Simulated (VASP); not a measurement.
# Al2Ru (P1) in VASP: a series of runs

The runs below take Al2Ru through single point, with PBEsol.

All numbers are computed with VASP 6.6.1; they aren't measurements. Logs are shortened: lines on timing, memory, paths and dates and some standing lists are left out, and cuts for length are marked.

## (1) The cell of the first run

The typed cell holds 3 atoms: a = 4.813 Å, b = 4.757 Å, c = 4.767 Å, α = 141.91°, β = 141.93°, γ = 55.21°.

## (2) Single point, PBEsol (atoms moved at random and the cell strained at random)

Input file INCAR:

```
SYSTEM = Al2Ru
PREC = Accurate
ENCUT = 520
EDIFF = 1E-7
ISMEAR = 0
SIGMA = 0.1
LREAL = .FALSE.
LASPH = .TRUE.
NELM = 60
ALGO = Fast
ISIF = 2
LWAVE = .FALSE.
LCHARG = .FALSE.
GGA = PS
NBANDS = 17
```

Input file KPOINTS:

```
Automatic mesh
0
G
  10 10 12
  0 0 0
```

Input file POSCAR:

```
Al2Ru
1.0
   -1.5807629707      1.5969807111      4.2558240651
    1.5463810982     -1.5467208207      4.2245396220
    1.5614469953      1.5274048453     -4.2372475064
Al Ru
2 1
Direct
    0.6367552543      0.6869735162      0.0161113137
    0.3120922035      0.3647170365      0.0264437770
    0.0003896391     -0.0061878737      0.0201273540
```

Potentials or basis: VASP PAW PBE potentials, release 64 (Al, Ru_pv).

Launch:

```console
cat potpaw_PBE.64/Al/POTCAR potpaw_PBE.64/Ru_pv/POTCAR > POTCAR
mpirun -np 1 vasp_std > vasp.out
```

OUTCAR:

```text
SYSTEM = Al2Ru
   PREC = Accurate
   ENCUT = 520
   EDIFF = 1E-7
   ISMEAR = 0
   LREAL = .FALSE.
   LASPH = .TRUE.
   NELM = 60
   ISIF = 2
   GGA = PS

 ion  position               nearest neighbor table
   1  0.637  0.687  0.016-   3 2.54   3 2.60   2 2.61   3 2.61   2 2.64   2 2.65   2 2.66   3 2.72
                             2 2.79   3 2.83
   2  0.312  0.365  0.026-   3 2.48   3 2.58   3 2.60   1 2.61   1 2.64   1 2.65   1 2.66   3 2.74
                             1 2.79   3 2.87
   3  0.000  0.994  0.020-   2 2.48   1 2.54   2 2.58   2 2.60   1 2.60   1 2.61   1 2.72   2 2.74
                             1 2.83   2 2.87

  LATTYP: Found a triclinic cell.
 ALAT       =     3.1245004882
 B/A-ratio  =     1.4016778738
 C/A-ratio  =     1.5225279593
 COS(alpha) =     0.0000895917
 COS(beta)  =     0.3218545664
 COS(gamma) =     0.7046161261

  Lattice vectors:

 A1 = (  -0.0193159754,   3.1243855564,   0.0185765587)
 A2 = (   3.0885121181,   3.1050695810,   0.0058686743)
 A3 = (  -1.5463810982,   1.5467208207,  -4.2245396220)

Analysis of symmetry for initial positions (statically):
=====================================================================
 Subroutine PRICEL returns:
 Original cell was already a primitive cell.

 Routine SETGRP: Setting up the symmetry group for a
 triclinic supercell.

 Subroutine GETGRP returns: Found  1 space group operations
 (whereof  1 operations were pure point group operations)
 out of a pool of  2 trial point group operations.

The static configuration has the point symmetry C_1 .

Analysis of symmetry for dynamics (positions and initial velocities):
=====================================================================
 Subroutine PRICEL returns:
 Original cell was already a primitive cell.

 Routine SETGRP: Setting up the symmetry group for a
 triclinic supercell.

 Subroutine GETGRP returns: Found  1 space group operations
 (whereof  1 operations were pure point group operations)
 out of a pool of  2 trial point group operations.

The dynamic configuration has the point symmetry C_1 .

 Subroutine INISYM returns: Found  1 space group operations
 (whereof  1 operations are pure point group operations),
 and found     1 'primitive' translations

----------------------------------------------------------------------------------------

                                     Primitive cell

  volume of cell :      41.1687

  direct lattice vectors                    reciprocal lattice vectors
    -1.580762971  1.596980711  4.255824065     0.002459555  0.319388222  0.116036550
     1.546381098 -1.546720821  4.224539622     0.322263580  0.001283506  0.119218415
     1.561446995  1.527404845 -4.237247506     0.323767420  0.322068112 -0.000596127

  length of vectors
     4.812608174  4.757139352  4.767111149     0.339822552  0.343610961  0.456676654

  position of ions in fractional coordinates (direct lattice)
     0.636755254  0.686973516  0.016111314
     0.312092204  0.364717036  0.026443777
     0.000389639  0.993812126  0.020127354

  ion indices of the primitive-cell ions
   primitive index   ion index
                 1           1
                 2           2
                 3           3

----------------------------------------------------------------------------------------

 KPOINTS: Automatic mesh

Automatic generation of k-mesh.
 Grid dimensions read from file:
 generate k-points for:   10   10   12

 Generating k-lattice:

  Cartesian coordinates                     Fractional coordinates (reciprocal lattice)
     0.000245955  0.031938822  0.011603655     0.100000000 -0.000000000  0.000000000
     0.032226358  0.000128351  0.011921841     0.000000000  0.100000000  0.000000000
     0.026980618  0.026839009 -0.000049677    -0.000000000  0.000000000  0.083333333

  Length of vectors
     0.033982255  0.034361096  0.038056388

  Shift w.r.t. Gamma in fractional coordinates (k-lattice)
     0.000000000  0.000000000  0.000000000

 Subroutine IBZKPT returns following result:
 ===========================================

 Found    604 irreducible k-points:

 Following reciprocal coordinates:
            Coordinates               Weight
  0.000000  0.000000  0.000000      1.000000
  0.100000  0.000000 -0.000000      2.000000
  0.200000  0.000000 -0.000000      2.000000
  0.300000 -0.000000  0.000000      2.000000
  0.400000 -0.000000 -0.000000      2.000000
  0.500000 -0.000000 -0.000000      1.000000
[... 16 lines left out ...]
 -0.400000  0.200000  0.000000      2.000000
 -0.300000  0.200000  0.000000      2.000000
 [... further k-points ...]
   k-points           NKPTS =    604   k-points in BZ     NKDIM =    604   number of bands    NBANDS=     17
   number of dos      NEDOS =    301   number of ions     NIONS =      3
   total plane-waves  NPLWV =  46656
   dimension x,y,z NGX =    36 NGY =   36 NGZ =   36
   dimension x,y,z NGXF=    72 NGYF=   72 NGZF=   72
   ions per type =               2   1
   NGX,Y,Z   is equivalent  to a cutoff of  12.44, 12.58, 12.55 a.u.
   NGXF,Y,Z  is equivalent  to a cutoff of  24.87, 25.16, 25.11 a.u.
 SYSTEM =  Al2Ru
   PREC   = accura    normal or accurate (medium, high low for compatibility)
   ISTART =      0    job   : 0-new  1-cont  2-samecut
   ICHARG =      2    charge: 1-file 2-atom 10-const
   ISPIN  =      1    spin polarized calculation?
   LNONCOLLINEAR =      F non collinear calculations
   LSORBIT =      F    spin-orbit coupling
   LASPH  =      T    aspherical Exc in radial PAW
   ENCUT  =  520.0 eV  38.22 Ry    6.18 a.u.   8.95  8.85  8.86*2*pi/ulx,y,z
   NELM   =     60;   NELMIN=  2; NELMDL= -5     # of ELM steps
   EDIFF  = 0.1E-06   stopping-criterion for ELM
   LREAL  =      F    real-space projection
   EDIFFG = 0.1E-05   stopping-criterion for IOM
   NSW    =      0    number of steps for IOM
   IBRION =     -1    ionic relax: 0-MD 1-quasi-New 2-CG
   NFREE  =      0    steps in history (QN), initial steepest desc. (CG)
   ISIF   =      2    stress and relaxation
   ISYM   =      2    0-nonsym 1-usesym 2-fastsym
   POTIM  = 0.5000    time-step for ionic-motion
   TEBEG  =    0.0;   TEEND  =   0.0 temperature during run
   PSTRESS=    0.0 pullay stress
   NELECT =      20.0000    total number of electrons
   NUPDOWN=      -1.0000    fix difference up-down
   EMIN   =  10.00;   EMAX   =-10.00  energy-range for DOS
   EFERMI =   0.00;   METHOD = LEGACY
   ISMEAR =     0;   SIGMA  =   0.10  broadening in eV -4-tet -1-fermi 0-gaus
   EFERMI_NEDOS =   21; number of points for ismear=-14 and -15
   IALGO  =     68    algorithm
   IMIX   =      4    mixing-type and parameters
     AMIX     =   0.40;   BMIX     =  1.00
     AMIX_MAG =   1.60;   BMIX_MAG =  1.00
  volume/ion in A,a.u.               =      13.72        92.61
  Fermi-wavevector in a.u.,A,eV,Ry     =   1.286952  2.431987 22.534602  1.656246
  Thomas-Fermi vector in A             =   2.418996
   LORBIT       =      0    0 simple, 1 ext, 2 COOP (PROOUT), +10 PAW based schemes
   GGA     = PS    functional components
   LHFCALC =     F    Hartree Fock is set to
   AEXX    =    0.0000 exact exchange contribution
   IVDW    =     0    specifies the selected vdW correction
   LEPSILON=     F    determine dielectric tensor
   LRPA    =     F    only Hartree local field effects (RPA)
 non-spin polarized calculation
 RMM-DIIS sequential band-by-band and
 Gauss-broadening in eV      SIGMA  =   0.10
  energy-cutoff  :      520.00
  volume of cell :       41.17
 maximum number of plane-waves:      1128
   NGX = 17   NGY = 17   NGZ = 17

 number of electron      19.9999999 magnetization

 Free energy of the ion-electron system (eV)
  ---------------------------------------------------
  ext. energy  EPLUGINS =         0.00000000
  ---------------------------------------------------
  free energy    TOTEN  =       -20.20807821 eV

  energy without entropy =      -20.20745276  energy(sigma->0) =      -20.20776549

 E-fermi :  10.4555     XC(G=0): -12.0191

 val. band max:       10.4431912351   @ k =   0.5000   0.5000  -0.0000
 cond. band min:      10.4697564763   @ k =   0.5000   0.5000   0.1667
 fundamental gap:      0.0265652412
 Fermi energy:        10.4555197809

 k-point     1 :       0.0000    0.0000    0.0000
  band No.  band energies     occupation
      1     -32.0177      2.00000
      2     -32.0054      2.00000
      3     -31.9901      2.00000
      4      -0.4611      2.00000
      5       5.1780      2.00000
      6       6.7914      2.00000
[... 9 lines left out ...]
     16      17.0234      0.00000
     17      18.3078      0.00000

 k-point     2 :       0.1000    0.0000   -0.0000
  band No.  band energies     occupation
      1     -32.0302      2.00000
      2     -32.0043      2.00000
      3     -31.9890      2.00000
      4      -0.2777      2.00000
      5       5.2654      2.00000
      6       6.8517      2.00000
[... 9 lines left out ...]
     16      17.6862      0.00000
     17      19.4802      0.00000

 k-point     3 :       0.2000    0.0000   -0.0000
  band No.  band energies     occupation
      1     -32.0629      2.00000
      2     -32.0014      2.00000
      3     -31.9860      2.00000
      4       0.2615      2.00000
      5       5.4641      2.00000
      6       6.8308      2.00000
[... 9 lines left out ...]
     16      18.9217      0.00000
     17      21.3775      0.00000

 k-point     4 :       0.3000   -0.0000    0.0000
  band No.  band energies     occupation
      1     -32.1032      2.00000
      2     -31.9978      2.00000
      3     -31.9822      2.00000
      4       1.1223      2.00000
      5       5.4679      2.00000
      6       6.4095      2.00000
[... 9 lines left out ...]
     16      20.3421      0.00000
     17      20.8798      0.00000
[... 343 lines left out ...]
      1     -32.1425      2.00000
      2     -32.0363      2.00000
      3     -31.9773      2.00000
      4       3.7489      2.00000
      5       4.1765      2.00000
      6       6.1879      2.00000
[... 9 lines left out ...]
     16      19.4529      0.00000
     17      19.7117      0.00000

 k-point    23 :      -0.4000    0.2000    0.0000
  band No.  band energies     occupation
      1     -32.1303      2.00000
      2     -32.0374      2.00000
      3     -31.9784      2.00000
      4       2.5603      2.00000
      5       5.1965      2.00000
      6       6.4047      2.00000
[... 9 lines left out ...]
     16      18.1540      0.00000
     17      20.7944      0.00000

 k-point    24 :      -0.3000    0.2000    0.0000
  band No.  band energies     occupation
      1     -32.0982      2.00000
      2     -32.0405      2.00000
      3     -31.9814      2.00000
      4       1.5403      2.00000
      5       6.0881      2.00000
      6       6.4541      2.00000
[... 9 lines left out ...]
     16      17.5544      0.00000
     17      21.8073      0.00000

 [... further k-points ...]

------------------------ aborting loop because EDIFF is reached ----------------------------------------

  FORCE on cell =-STRESS in cart. coord.  units (eV):
  Direction    XX          YY          ZZ          XY          YZ          ZX
  --------------------------------------------------------------------------------------
  -------------------------------------------------------------------------------------
  Total        0.5593995      0.2998712     -1.1753898      0.1779790     -0.6022933      0.3800560
  in kB       21.7703590     11.6702017    -45.7430866      6.9264774    -23.4396757     14.7907836
  external PRESSURE =      -4.1008420 kB  Pullay stress =       0.0000000 kB

 VOLUME and BASIS-vectors are now :
 -----------------------------------------------------------------------------
  energy-cutoff  :      520.00
  volume of cell :       41.17
      direct lattice vectors                 reciprocal lattice vectors
    -1.580762971  1.596980711  4.255824065     0.002459555  0.319388222  0.116036550
     1.546381098 -1.546720821  4.224539622     0.322263580  0.001283506  0.119218415
     1.561446995  1.527404845 -4.237247506     0.323767420  0.322068112 -0.000596127

 POSITION                                       TOTAL-FORCE (eV/Angst)
 -----------------------------------------------------------------------------------
      0.08092     -0.02106      5.54380        -0.232628      0.426613     -0.948303
      0.11194     -0.02532      2.75692        -0.494687      0.271755      0.718815
      1.56762     -1.50579      4.11477         0.727315     -0.698368      0.229488
 -----------------------------------------------------------------------------------
    total drift:                                0.000065      0.000082      0.000066

  FREE ENERGIE OF THE ION-ELECTRON SYSTEM (eV)
  ---------------------------------------------------
  free  energy   TOTEN  =       -20.2080782107 eV

  energy  without entropy=      -20.2074527618  energy(sigma->0) =      -20.20776549
```

Run time: 19 min. Hardware: 1 thread of Intel Xeon 8259CL, shared host; peak memory 0.54 GiB.

What came out:

- Free energy: -20.2081 eV
- Pressure: -0.4 GPa
- Largest force: 1.066 eV/Å
- Band gap on the k mesh: zero (bands 10 and 11 overlap by 0.01 eV)

Forces in eV/Å, atoms in the order of the input:
```
Al  -0.233  0.427 -0.948
Al  -0.495  0.272  0.719
Ru   0.727 -0.698  0.229
```

Levels at points of the mesh, in eV from the Fermi level:
```
           k point  band 7  band 8  band 9  band 10  band 11  band 12  band 13  band 14
(0.00, 0.00, 0.00)   -2.10   -1.95   -1.83    -0.76     2.36     4.47     5.94     6.08
(0.50, 0.00, 0.00)   -2.97   -2.61   -2.21    -1.32     0.66     3.11     5.09     6.88
(0.00, 0.50, 0.00)   -2.92   -2.68   -2.28    -1.35     0.70     3.03     5.28     6.79
(0.50, 0.50, 0.00)   -3.37   -3.13   -1.27    -0.01     0.42     1.83     1.90     4.77
(0.00, 0.00, 0.50)   -3.32   -3.11   -1.55    -0.15     0.42     1.80     1.97     4.99
(0.50, 0.00, 0.50)   -2.93   -2.61   -2.26    -1.36     0.72     3.12     5.14     6.84
(0.00, 0.50, 0.50)   -2.92   -2.72   -2.23    -1.31     0.64     2.93     5.30     6.98
(0.50, 0.50, 0.50)   -2.67   -1.50   -1.44    -0.74     3.07     3.26     6.04     6.34
```

Caveat: the cell differs from its parent crystal (atoms moved at random and the cell strained at random); the stress differs along the axes, from -5 to 2 GPa; the PAW data sets were made with another functional, which shifts forces and pressure a little.

## (3) Single point, PBEsol

Input file INCAR:

```
PREC = Accurate
ENCUT = 520
EDIFF = 1E-6
ISMEAR = 0
SIGMA = 0.1
LREAL = F
LASPH = T
NELM = 100
ALGO = Fast
ISIF = 2
LWAVE = F
LCHARG = F
GGA = PS
NBANDS = 17
```

Input file KPOINTS:

```
regular mesh
0
Gamma
  10 10 12
```

POSCAR is that of step 2.

Potentials or basis: VASP PAW PBE potentials, release 64 (Al, Ru_pv).

Launch:

```console
cat potpaw_PBE.64/Al/POTCAR potpaw_PBE.64/Ru_pv/POTCAR > POTCAR
mpirun -np 1 vasp_std > vasp.out
```

It took 11 min on 1 thread of Intel Xeon Platinum 8259CL at 2.50GHz (Skylake/Cascade Lake), shared host; peak memory 0.53 GiB.

The run converged. Its results:

| Quantity | Value |
| --- | --- |
| Free energy | -20.2081 eV |
| Pressure | -0.4 GPa |
| Largest force | 1.066 eV/Å |
| Band gap on the k mesh | zero (bands 10 and 11 overlap by 0.01 eV) |

Forces in eV/Å, atoms in the order of the input:
```
Al  -0.233  0.427 -0.948
Al  -0.495  0.272  0.719
Ru   0.727 -0.698  0.229
```

Stress tensor (GPa, compression positive):
```
 2.17  0.69  1.48
 0.69  1.16 -2.34
 1.48 -2.34 -4.58
```

Levels at points of the mesh, in eV from the Fermi level:
| k point | band 8 | band 9 | band 10 | band 11 | band 12 | band 13 |
| --- | --- | --- | --- | --- | --- | --- |
| (0.00, 0.00, 0.00) | -1.95 | -1.83 | -0.76 | 2.35 | 4.47 | 5.94 |
| (0.50, 0.00, 0.00) | -2.61 | -2.21 | -1.32 | 0.66 | 3.11 | 5.09 |
| (0.00, 0.50, 0.00) | -2.68 | -2.28 | -1.35 | 0.70 | 3.03 | 5.28 |
| (0.50, 0.50, 0.00) | -3.13 | -1.27 | -0.01 | 0.42 | 1.83 | 1.90 |
| (0.00, 0.00, 0.50) | -3.11 | -1.55 | -0.15 | 0.42 | 1.80 | 1.97 |
| (0.50, 0.00, 0.50) | -2.61 | -2.26 | -1.36 | 0.72 | 3.12 | 5.14 |
| (0.00, 0.50, 0.50) | -2.72 | -2.23 | -1.31 | 0.64 | 2.93 | 5.30 |
| (0.50, 0.50, 0.50) | -1.50 | -1.44 | -0.74 | 3.07 | 3.26 | 6.04 |

Caveat: the stress differs along the axes, from -5 to 2 GPa; the PAW data sets were made with another functional, which shifts forces and pressure a little.

The gap in the log of VASP goes by the Fermi energy; the results here count the filled bands.